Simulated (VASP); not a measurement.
Re, 2 atoms in the cell. Symmetry: P6_3/mmc, No. 194, hexagonal system. Conventional cell: a = 2.761 Å, b = 2.761 Å, c = 4.458 Å, α = 90.00°, β = 90.00°, γ = 120.00°. Within 3.6 Å of Re (site symmetry -6m2) lie 12 Re at 2.74 to 2.76 Å. 

| Property | Result |
| --- | --- |
| Program | VASP 6.6.1 |
| Task | single point |
| Functional | PBE |
| Potentials or basis | VASP PAW PBE potentials, release 64 (Re) |
| Cutoff | 520 eV |
| k mesh | 11 × 11 × 6 |
| Occupations | gaussian, width 0.028 eV |
| Spin | no spin polarisation |
| Dipole correction | no |
| Further INCAR settings | ALGO = Normal; EDIFF = 1e-06; NBANDS = 14 |

Potentials or basis: VASP PAW PBE potentials, release 64 (Re).

The run is started by

```console
$ cat potpaw_PBE.64/Re/POTCAR > POTCAR
$ mpirun -np 1 vasp_std > vasp.out
```

Hardware: 1 thread of AMD EPYC 7R13 Processor (Zen 3), with other jobs on the host.

How long does it take, and how much memory?

It took 25 s on 1 thread of AMD EPYC 7R13 Processor (Zen 3), with other jobs on the host, peak memory 0.14 GiB. Counts: scf iterations 11, k points 64.
